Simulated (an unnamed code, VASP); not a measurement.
## One calculation of MnS, two programs

```
Mn S
1.0
     0.00000    2.61225    2.61225
     2.61225    0.00000    2.61225
     2.61225    2.61225    0.00000
Mn S
1 1
Direct
  0.00000 0.00000 0.00000
  0.50000 0.50000 0.50000
```

Alike in both runs: task electric field gradients; functional PBEsol; k mesh 14 × 14 × 14; occupations fermi-dirac, width 0.03 eV; collinear spin.

|  | VASP | unnamed code |
| --- | --- | --- |
| version | VASP 6.6.1 | unnamed code |
| potentials or method | VASP PAW PBE potentials, release 64 (Mn_pv, S) | PAW with the unnamed code's default frozen-core files, scalar-relativistic |
| plane-wave cutoff (eV) | 520 | 420 |
| valence electrons in the cell | 19 | 21 |

VASP gave:

| Property | Result |
| --- | --- |
| pressure (GPa) | -7.8 |
| net moment per atom (μB) | 2.34 |
| size of the moment on the site where the two differ most (μB) | 4.23 |

**Question.** Estimate the unnamed code's values.

**Answer.** Pressure (GPa): -7.9; net moment per atom (μB): 2.34; size of the moment on the site where the two differ most (μB): 4.19.

VASP's potentials were made for PBE, not for PBEsol. Site moments also hang on the region over which each program counts them. The functional is the same, so the differences come from potentials, cutoffs and numerics. VASP's potentials hold 19 valence electrons a cell and the unnamed code's 21, so a difference there can come from the potentials and not from the codes.
